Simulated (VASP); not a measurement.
Write the native input for VASP 6.6.1 that does the following.

```
Task                   : single point
Functional             : PBE
Potentials or basis    : VASP PAW PBE potentials, release 64 (B, N, O)
Cutoff                 : 520 eV
k mesh                 : 1 × 1 × 1
Occupations            : fermi-dirac, width 0.01 eV
Spin                   : no spin polarisation
Dipole correction      : no
Further INCAR settings : LREAL = Auto; ALGO = Normal; EDIFF = 1e-06; NBANDS = 99
```

The structure of B18N18O (a cell with a defect) lies in POSCAR:

```
B18N18O
1.0
    7.4650312800      0.0000000000      0.0000000000
   -3.7325156400      6.4649067300      0.0000000000
    0.0000000000      0.0000000000      6.4954828800
B N O
18 18 1
Direct
    0.0945713816      0.2241237284      0.2446954336
    0.2234114140      0.0952575228      0.7515595207
    0.0962982759      0.5571798868      0.2250086756
    0.2231898444      0.4303197426      0.7544001101
    0.1005309364      0.8932189189      0.2232608455
    0.2226676328      0.7638105554      0.7534242012
    0.4295837170      0.2238958829      0.2421348850
    0.5564621116      0.0970230548      0.7717155279
    0.4293395842      0.5588982411      0.2448313743
    0.5582236855      0.4300649825      0.7514231182
    0.4300672010      0.8904003167      0.2430387439
    0.5520984513      0.7609206452      0.7733409652
    0.7630774998      0.2234019856      0.2429206618
    0.8925838035      0.1014173951      0.7734199432
    0.7602586874      0.5529358967      0.2232751632
    0.8896850909      0.4308274065      0.7533624659
    0.7633924211      0.8900807452      0.2855875436
    0.8893586034      0.7641264146      0.7098865604
    0.1122480401      0.2076214021      0.7565220463
    0.2068923131      0.1129481105      0.2399769238
    0.1124775343      0.5410172406      0.7486516537
    0.2068817034      0.4465951514      0.2364837270
    0.1145612552      0.8752676932      0.7377012746
    0.2079704419      0.7800245557      0.2211170480
    0.4458901171      0.2075944876      0.7600080073
    0.5402982513      0.1131805965      0.2478254550
    0.4458921539      0.5412633385      0.7563539295
    0.5405400882      0.4465987091      0.2400765315
    0.4447545156      0.8741598659      0.7757657272
    0.5382336024      0.7789303404      0.2583487681
    0.7793200263      0.2087397477      0.7757264692
    0.8745345377      0.1152230080      0.2581106025
    0.7782137515      0.5389118738      0.7375248443
    0.8734479783      0.4455004721      0.2210058939
    0.7789013077      0.8746143195      0.7816518177
    0.8738541448      0.7796129489      0.2148968792
    0.8261657193      0.8275857988      0.4990836032
```

One way to write it, as run:

INCAR

```
ALGO = Normal ; EDIFF = 1E-6
ENCUT = 520 ; GGA = PE
GGA_COMPAT = F ; ISIF = 2
ISMEAR = -1 ; LASPH = T
LCHARG = F ; LREAL = Auto
LWAVE = F ; NBANDS = 99
NELM = 120 ; PREC = Accurate
SIGMA = 0.01
```

KPOINTS

```
k-points
0
Gamma
  1 1 1
```

Potentials or basis: VASP PAW PBE potentials, release 64 (B, N, O).

Command:

```bash
$ cat potpaw_PBE.64/B/POTCAR potpaw_PBE.64/N/POTCAR potpaw_PBE.64/O/POTCAR > POTCAR
$ mpirun -np 1 vasp_gam > vasp.out
```

It gave:

```
Pressure               : 10.0 GPa
Largest force          : 0.017 eV/Å
Band gap on the k mesh : 1.50 eV
```

Caveat: the k points lie up to 0.97 Å⁻¹ apart, too coarse for converged energies, forces and pressures.

Run time: 63 s on 1 thread of Intel Xeon 8481C (shared host), peak memory 0.36 GiB.
